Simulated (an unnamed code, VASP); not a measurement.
# MgSe: VASP beside the unnamed code

Contents of INCAR:

```
SYSTEM = MgSe
ALGO = Normal
EDIFF = 1E-8
ENCUT = 520
GGA = PS
GGA_COMPAT = .False.
ISIF = 2
ISMEAR = -1
LASPH = .True.
LCHARG = .False.
LEFG = .True.
LREAL = .False.
LWAVE = .False.
NBANDS = 16
NELM = 120
PREC = Accurate
SIGMA = 0.01
```

The input KPOINTS:

```
k-points
0
Gamma
  7 7 4
  0 0 0
```

File POSCAR:

```
MgSe
1.0
    4.1931343649      0.0000000000      0.0000000000
   -2.0965671825      3.6313608815      0.0000000000
    0.0000000000      0.0000000000      6.7709666674
Mg Se
2 2
Direct
    0.6666666667      0.3333333333      0.4983122400
    0.3333333333      0.6666666667      0.9983122400
    0.6666666667      0.3333333333      0.8766877600
    0.3333333333      0.6666666667      0.3766877600
```

Input for the unnamed code:

```yaml
crystal:
  lattice:
    - [4.1931343649, 0.0, 0.0]
    - [-2.0965671825, 3.6313608815, 0.0]
    - [0.0, 0.0, 6.7709666674]
  atoms:
    - { symbol: Mg, position: [0.6666666667, 0.3333333333, 0.49831224] }
    - { symbol: Mg, position: [0.3333333333, 0.6666666667, 0.99831224] }
    - { symbol: Se, position: [0.6666666667, 0.3333333333, 0.87668776] }
    - { symbol: Se, position: [0.3333333333, 0.6666666667, 0.37668776] }
kpoints:
  mp_grid: { grid: [7, 7, 4] }
scf:
  occupations: { method: fermi_dirac, width: 0.01 }
hamiltonian:
  xc: pbesol
  pseudopotentials: { kind: all_electron, datasets: crystal }
output:
  forces: true
  stress: true
  eigenvalues: true
  efg: { contact_densities: true }
```

Change from the starting cell: volume scaled by 0.98, crystal datasets.

Alike in both runs: task electric field gradients; functional PBEsol; k mesh 7 × 7 × 4; occupations fermi-dirac, width 0.01 eV; no spin polarisation.

```csv
,VASP,unnamed code
version,VASP 6.6.1,unnamed code
potentials or method,"VASP PAW PBE potentials, release 64 (Mg, Se), cutoff 520 eV","all-electron PAW with datasets made for the crystal, scalar-relativistic"
```

The unnamed code gave:

```
gap on the k mesh at the Fermi level (eV)                     : 2.60
pressure (GPa)                                                : 0.7
traceless stress, the component that is largest in VASP (GPa) : -0.06
rms of the force components (eV/Å)                            : 0.008
size of Vzz on the site where it differs most (V/Å²)          : 0.7
```

Task: Estimate VASP's values.

Result: gap on the k mesh at the Fermi level (eV): 2.61; pressure (GPa): 0.7; traceless stress, the component that is largest in VASP (GPa): -0.06; rms of the force components (eV/Å): 0.008; size of Vzz on the site where it differs most (V/Å²): 0.6.

VASP's potentials were made for PBE, not for PBEsol. Atom by atom the forces differ by 0.000 eV/Å (rms over components). The unnamed code ran all-electron here, and VASP with PAW potentials.

How long it took:

- unnamed code: 10 s of wall time on 1 thread of an Arm Neoverse V1, started by `dft run input.yaml --threads 1 --pin off --max-ram 6144MiB --backend cpu --events-out ev --progress --plain --runs-dir out`.

Each run was timed once on a shared host, so it is rough. A run may also have computed things that aren't shown. The unnamed code was a development build.
